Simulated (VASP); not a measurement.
# KNbO3 in VASP: notebook

The runs below take KNbO3 through single point, with RPBE, PBE, PBE+D4, PBE+U.

Program: VASP 6.6.1. These are calculated values, not measurements. Logs are shortened: lines on timing, memory, paths and dates and some standing lists are left out, and cuts for length are marked.

### 1 The cell of the first run

It takes space group P4mm (No. 99, tetragonal). Conventional cell: a = 4.013 Å, b = 4.013 Å, c = 4.110 Å, α = 90.00°, β = 90.00°, γ = 90.00°. Within 3.7 Å of K (site symmetry 4mm) lie 12 O at 2.80 to 2.95 Å and 8 Nb at 3.47 to 3.54 Å. Nb (site symmetry 4mm) has 6 O at 1.88 to 2.23 Å within 2.5 Å. O (site symmetry 2mm) has 2 Nb at 2.01 Å and 4 K at 2.80 to 2.95 Å and 8 O at 2.84 to 2.88 Å within 3.0 Å. Within 2.5 Å of O (site symmetry 4mm) lie 2 Nb at 1.88 to 2.23 Å.

### 2 Single point, RPBE

Contents of INCAR:

```
SYSTEM = KNbO3
PREC = Accurate
ENCUT = 600
EDIFF = 1E-6
ISMEAR = -4
SIGMA = 0.1
LREAL = .False.
LASPH = .True.
NELM = 120
ALGO = Normal
ISIF = 2
LWAVE = .False.
LCHARG = .True.
GGA = RP
LELF = .True.
LVHAR = .True.
ISYM = 0
NBANDS = 28
GGA_COMPAT = .False.
```

Contents of KPOINTS:

```
Automatic mesh
0
Gamma
  4 2 5
  0 0 0
```

Contents of POSCAR:

```
KNbO3
1.0
    4.0129726800      0.0000000000      0.0000000000
    0.0000000000      4.0129726800      0.0000000000
    0.0000000000      0.0000000000      4.1102918300
K Nb O
1 1 3
Direct
    0.5000000000      0.5000000000      0.4999545100
    0.0000000000      0.0000000000      0.0149157700
    0.5000000000      0.0000000000      0.9741423400
    0.0000000000      0.5000000000      0.9741423400
    0.0000000000      0.0000000000      0.4716460400
```

Potentials or basis: VASP PAW PBE potentials, release 64 (K_sv, Nb_sv, O).

Command:

```console
$ cat potpaw_PBE.64/K_sv/POTCAR potpaw_PBE.64/Nb_sv/POTCAR potpaw_PBE.64/O/POTCAR > POTCAR
$ mpirun -np 1 vasp_std > vasp.out
```

OUTCAR:

```text
SYSTEM = KNbO3
   PREC = Accurate
   ENCUT = 600
   EDIFF = 1E-6
   ISMEAR = -4
   LREAL = .False.
   LASPH = .True.
   NELM = 120
   ISIF = 2
   GGA = RP
   ISYM = 0

 ion  position               nearest neighbor table
   1  0.500  0.500  0.500-   3 2.80   4 2.80   3 2.80   4 2.80   5 2.84   5 2.84   5 2.84   5 2.84

   2  0.000  0.000  0.015-   5 1.88   4 2.01   3 2.01   4 2.01   3 2.01   5 2.23
   3  0.500  0.000  0.974-   2 2.01   2 2.01   1 2.80   1 2.80
   4  0.000  0.500  0.974-   2 2.01   2 2.01   1 2.80   1 2.80
   5  0.000  0.000  0.472-   2 1.88   2 2.23   1 2.84   1 2.84   1 2.84   1 2.84

IMPORTANT INFORMATION: All symmetrisations will be switched off!
NOSYMM: (Re-)initialisation of all symmetry stuff for point group C_1.

----------------------------------------------------------------------------------------

                                     Primitive cell

  volume of cell :      66.1919

  direct lattice vectors                    reciprocal lattice vectors
     4.012972680  0.000000000  0.000000000     0.249191829  0.000000000  0.000000000
     0.000000000  4.012972680  0.000000000     0.000000000  0.249191829  0.000000000
     0.000000000  0.000000000  4.110291830     0.000000000  0.000000000  0.243291728

  length of vectors
     4.012972680  4.012972680  4.110291830     0.249191829  0.249191829  0.243291728

  position of ions in fractional coordinates (direct lattice)
     0.500000000  0.500000000  0.499954510
     0.000000000  0.000000000  0.014915770
     0.500000000  0.000000000  0.974142340
     0.000000000  0.500000000  0.974142340
     0.000000000  0.000000000  0.471646040

  ion indices of the primitive-cell ions
   primitive index   ion index
                 1           1
                 2           2
                 3           3
                 4           4
                 5           5

----------------------------------------------------------------------------------------

 KPOINTS: Automatic mesh

Automatic generation of k-mesh.
 Grid dimensions read from file:
 generate k-points for:    4    2    5

 Generating k-lattice:

  Cartesian coordinates                     Fractional coordinates (reciprocal lattice)
     0.062297957  0.000000000  0.000000000     0.250000000  0.000000000  0.000000000
     0.000000000  0.124595914  0.000000000     0.000000000  0.500000000  0.000000000
     0.000000000  0.000000000  0.048658346     0.000000000  0.000000000  0.200000000

  Length of vectors
     0.062297957  0.124595914  0.048658346

  Shift w.r.t. Gamma in fractional coordinates (k-lattice)
     0.000000000  0.000000000  0.000000000

 -----------------------------------------------------------------------------
|                                                                             |
|           W    W    AA    RRRRR   N    N  II  N    N   GGGG   !!!           |
|           W    W   A  A   R    R  NN   N  II  NN   N  G    G  !!!           |
|           W    W  A    A  R    R  N N  N  II  N N  N  G       !!!           |
|           W WW W  AAAAAA  RRRRR   N  N N  II  N  N N  G  GGG   !            |
|           WW  WW  A    A  R   R   N   NN  II  N   NN  G    G                |
|           W    W  A    A  R    R  N    N  II  N    N   GGGG   !!!           |
|                                                                             |
|     Your reciprocal lattice and k-lattice belong to different lattice       |
|     classes:                                                                |
|                                                                             |
|        The reciprocal lattice is simple tetragonal,                         |
|        whereas your k-lattice is simple orthorhombic.                       |
|                                                                             |
|     Results are often still useful ...                                      |
|                                                                             |
 -----------------------------------------------------------------------------

 WARNING: IBZKPT: internal override: KBLOWUP is changed to .FALSE.
      ... skipping the blow-up phase ...

 TETIRR: Found    120 inequivalent tetrahedra from      240

 Subroutine IBZKPT returns following result:
 ===========================================

 Found     22 irreducible k-points:

 Following reciprocal coordinates:
            Coordinates               Weight
  0.000000  0.000000  0.000000      1.000000
  0.250000  0.000000  0.000000      2.000000
  0.500000  0.000000  0.000000      1.000000
  0.000000  0.500000  0.000000      1.000000
  0.250000  0.500000  0.000000      2.000000
  0.500000  0.500000  0.000000      1.000000
[... 14 lines left out ...]
  0.500000  0.500000  0.400000      2.000000
 -0.250000  0.500000  0.400000      2.000000
   k-points           NKPTS =     22   k-points in BZ     NKDIM =     22   number of bands    NBANDS=     28
   number of dos      NEDOS =    301   number of ions     NIONS =      5
   total plane-waves  NPLWV =  36864
   dimension x,y,z NGX =    32 NGY =   32 NGZ =   36
   dimension x,y,z NGXF=    64 NGYF=   64 NGZF=   72
   ions per type =               1   1   3
   NGX,Y,Z   is equivalent  to a cutoff of  13.26, 13.26, 14.56 a.u.
   NGXF,Y,Z  is equivalent  to a cutoff of  26.51, 26.51, 29.12 a.u.
 SYSTEM =  KNbO3
   PREC   = accura    normal or accurate (medium, high low for compatibility)
   ISTART =      0    job   : 0-new  1-cont  2-samecut
   ICHARG =      2    charge: 1-file 2-atom 10-const
   ISPIN  =      1    spin polarized calculation?
   LNONCOLLINEAR =      F non collinear calculations
   LSORBIT =      F    spin-orbit coupling
   LASPH  =      T    aspherical Exc in radial PAW
   ENCUT  =  600.0 eV  44.10 Ry    6.64 a.u.   8.01  8.01  8.21*2*pi/ulx,y,z
   NELM   =    120;   NELMIN=  2; NELMDL= -5     # of ELM steps
   EDIFF  = 0.1E-05   stopping-criterion for ELM
   LREAL  =      F    real-space projection
   EDIFFG = 0.1E-04   stopping-criterion for IOM
   NSW    =      0    number of steps for IOM
   IBRION =     -1    ionic relax: 0-MD 1-quasi-New 2-CG
   NFREE  =      0    steps in history (QN), initial steepest desc. (CG)
   ISIF   =      2    stress and relaxation
   ISYM   =      0    0-nonsym 1-usesym 2-fastsym
   POTIM  = 0.5000    time-step for ionic-motion
   TEBEG  =    0.0;   TEEND  =   0.0 temperature during run
   PSTRESS=    0.0 pullay stress
   NELECT =      40.0000    total number of electrons
   NUPDOWN=      -1.0000    fix difference up-down
   EMIN   =  10.00;   EMAX   =-10.00  energy-range for DOS
   EFERMI =   0.00;   METHOD = LEGACY
   ISMEAR =    -4;   SIGMA  =   0.10  broadening in eV -4-tet -1-fermi 0-gaus
   EFERMI_NEDOS =   21; number of points for ismear=-14 and -15
   IALGO  =     38    algorithm
   IMIX   =      4    mixing-type and parameters
     AMIX     =   0.40;   BMIX     =  1.00
     AMIX_MAG =   1.60;   BMIX_MAG =  1.00
  volume/ion in A,a.u.               =      13.24        89.34
  Fermi-wavevector in a.u.,A,eV,Ry     =   1.384076  2.615524 26.064208  1.915665
  Thomas-Fermi vector in A             =   2.508614
   LORBIT       =      0    0 simple, 1 ext, 2 COOP (PROOUT), +10 PAW based schemes
   GGA     = RP    functional components
   LHFCALC =     F    Hartree Fock is set to
   AEXX    =    0.0000 exact exchange contribution
   IVDW    =     0    specifies the selected vdW correction
   LEPSILON=     F    determine dielectric tensor
   LRPA    =     F    only Hartree local field effects (RPA)
 non-spin polarized calculation
 Fermi weights with tetrahedron method witout Bloechl corrections
  energy-cutoff  :      600.00
  volume of cell :       66.19
 maximum number of plane-waves:      2228
   NGX = 17   NGY = 17   NGZ = 17

 number of electron      40.0000000 magnetization

 Free energy of the ion-electron system (eV)
  ---------------------------------------------------
  ext. energy  EPLUGINS =         0.00000000
  ---------------------------------------------------
  free energy    TOTEN  =       -36.73000234 eV

  energy without entropy =      -36.73000234  energy(sigma->0) =      -36.73000234

 E-fermi :   3.3763     XC(G=0): -10.3259

 val. band max:        3.2919612387   @ k =   0.5000   0.5000   0.4000
 cond. band min:       4.7980433583   @ k =   0.0000   0.0000   0.0000
 fundamental gap:      1.5060821195
 Fermi energy:         3.3762896254

 k-point     1 :       0.0000    0.0000    0.0000
  band No.  band energies     occupation
      1     -51.8356      2.00000
      2     -27.9478      2.00000
      3     -27.8709      2.00000
      4     -27.8584      2.00000
      5     -24.3046      2.00000
      6     -13.9771      2.00000
[... 20 lines left out ...]
     27      11.3955      0.00000
     28      11.5501      0.00000

 k-point     2 :       0.2500    0.0000    0.0000
  band No.  band energies     occupation
      1     -51.8345      2.00000
      2     -27.9463      2.00000
      3     -27.9359      2.00000
      4     -27.8563      2.00000
      5     -24.2930      2.00000
      6     -13.8812      2.00000
[... 20 lines left out ...]
     27      12.1267      0.00000
     28      12.2310      0.00000

 k-point     3 :       0.5000    0.0000    0.0000
  band No.  band energies     occupation
      1     -51.8334      2.00000
      2     -28.0008      2.00000
      3     -27.9433      2.00000
      4     -27.8542      2.00000
      5     -24.2815      2.00000
      6     -13.8928      2.00000
[... 20 lines left out ...]
     27      12.8675      0.00000
     28      13.3924      0.00000

 k-point     4 :       0.0000    0.5000    0.0000
  band No.  band energies     occupation
      1     -51.8334      2.00000
      2     -27.9860      2.00000
      3     -27.9433      2.00000
      4     -27.8667      2.00000
      5     -24.2815      2.00000
      6     -13.9617      2.00000
[... 516 lines left out ...]
     27      13.0462      0.00000
     28      13.9118      0.00000

 k-point    21 :       0.5000    0.5000    0.4000
  band No.  band energies     occupation
      1     -51.8298      2.00000
      2     -28.0251      2.00000
      3     -27.9907      2.00000
      4     -27.9759      2.00000
      5     -24.2623      2.00000
      6     -12.9167      2.00000
[... 20 lines left out ...]
     27      13.5453      0.00000
     28      13.6307      0.00000

 k-point    22 :      -0.2500    0.5000    0.4000
  band No.  band energies     occupation
      1     -51.8309      2.00000
      2     -28.0277      2.00000
      3     -27.9785      2.00000
      4     -27.9280      2.00000
      5     -24.2688      2.00000
      6     -13.2658      2.00000
[... 20 lines left out ...]
     27      13.0462      0.00000
     28      13.8929      0.00000

------------------------ aborting loop because EDIFF is reached ----------------------------------------

  FORCE on cell =-STRESS in cart. coord.  units (eV):
  Direction    XX          YY          ZZ          XY          YZ          ZX
  --------------------------------------------------------------------------------------
  -------------------------------------------------------------------------------------
  Total        1.2881376      1.4302365      1.6320441     -0.0000040      0.0000098     -0.0000027
  in kB       31.1794013     34.6189085     39.5036667     -0.0000958      0.0002378     -0.0000644
  external PRESSURE =      35.1006589 kB  Pullay stress =       0.0000000 kB

 VOLUME and BASIS-vectors are now :
 -----------------------------------------------------------------------------
  energy-cutoff  :      600.00
  volume of cell :       66.19
      direct lattice vectors                 reciprocal lattice vectors
     4.012972680  0.000000000  0.000000000     0.249191829  0.000000000  0.000000000
     0.000000000  4.012972680  0.000000000     0.000000000  0.249191829  0.000000000
     0.000000000  0.000000000  4.110291830     0.000000000  0.000000000  0.243291728

 POSITION                                       TOTAL-FORCE (eV/Angst)
 -----------------------------------------------------------------------------------
      2.00649      2.00649      2.05496         0.000002      0.000004     -0.021005
      0.00000      0.00000      0.06131        -0.000001      0.000003      1.349550
      2.00649      0.00000      4.00401        -0.000004      0.000001      0.069245
      0.00000      2.00649      4.00401        -0.000001     -0.000004     -0.810203
      0.00000      0.00000      1.93860         0.000004     -0.000005     -0.587587
 -----------------------------------------------------------------------------------
    total drift:                               -0.000012      0.000005      0.000742

  FREE ENERGIE OF THE ION-ELECTRON SYSTEM (eV)
  ---------------------------------------------------
  free  energy   TOTEN  =       -36.7300023449 eV

  energy  without entropy=      -36.7300023449  energy(sigma->0) =      -36.73000234
```

Wall time 42 s (1 thread of Intel Xeon Platinum 8259CL at 2.50GHz (Skylake/Cascade Lake), shared host); peak memory 0.21 GiB.

Results:

```
Free energy            : -36.7300 eV
Pressure               : 3.5 GPa
Largest force          : 1.350 eV/Å
Band gap on the k mesh : 1.51 eV (least direct gap 2.32 eV)
```

Forces on the atoms (eV/Å):
```
K    0.000  0.000 -0.021
Nb   0.000  0.000  1.350
O    0.000  0.000  0.069
O    0.000  0.000 -0.810
O    0.000  0.000 -0.588
```

Stress tensor (GPa, compression positive):
```
3.12 0.00 0.00
0.00 3.46 0.00
0.00 0.00 3.95
```

Caveat: the k points lie up to 0.78 Å⁻¹ apart; the PAW data sets were made with another functional, which shifts forces and pressure a little.

[end of part 1 of 2]
